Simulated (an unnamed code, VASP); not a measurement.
## Two plane-wave programs on Ga2O3

```
CELL_PARAMETERS angstrom
2.49125 1.43832 4.47767
-2.49125 1.43832 4.47767
0.00000 -2.87665 4.47767
ATOMIC_POSITIONS crystal
Ga 0.35540 0.35540 0.35540
Ga 0.14460 0.14460 0.14460
Ga 0.64460 0.64460 0.64460
Ga 0.85540 0.85540 0.85540
O 0.55490 0.94510 0.25000
O 0.25000 0.55490 0.94510
O 0.94510 0.25000 0.55490
O 0.44510 0.05490 0.75000
O 0.75000 0.44510 0.05490
O 0.05490 0.75000 0.44510
```

Alike in both runs: task relaxation of cell and atoms; functional PBE; k mesh 6 × 6 × 6; occupations gaussian, width 0.1 eV; no spin polarisation.

|  | VASP | unnamed code |
| --- | --- | --- |
| version | VASP 6.6.1 | unnamed code |
| potentials or method | VASP PAW PBE potentials, release 64 (Ga_d, O) | scalar-relativistic, plane waves, PAW |
| plane-wave cutoff (eV) | 600 | 420 |
| valence electrons in the cell | 88 | 88 |

The unnamed code gave:

- gap on the k mesh at the Fermi level, each at its own relaxed structure (eV): 2.41
- relaxed volume (Å³/atom): 10.05
- relaxed length of the cell vector where the two differ most in proportion (Å): 5.400

Q: What did VASP give for the same quantities?

A: gap on the k mesh at the Fermi level, each at its own relaxed structure (eV): 2.36; relaxed volume (Å³/atom): 10.09; relaxed length of the cell vector where the two differ most in proportion (Å): 5.405.

Cost of the runs:

- unnamed code: 29 s of wall time on 4 threads of an Arm Neoverse N1, started by `dft run input.yaml --threads 4 --pin off --max-ram 8192MiB --backend cpu --events-out ev --progress --plain --runs-dir out`.

Each time is that of a single run on a host shared with other jobs, which can slow it. The unnamed code's time covers its whole relaxation, of 5 steps. The unnamed code was a development build. These times show the scale of the cost.
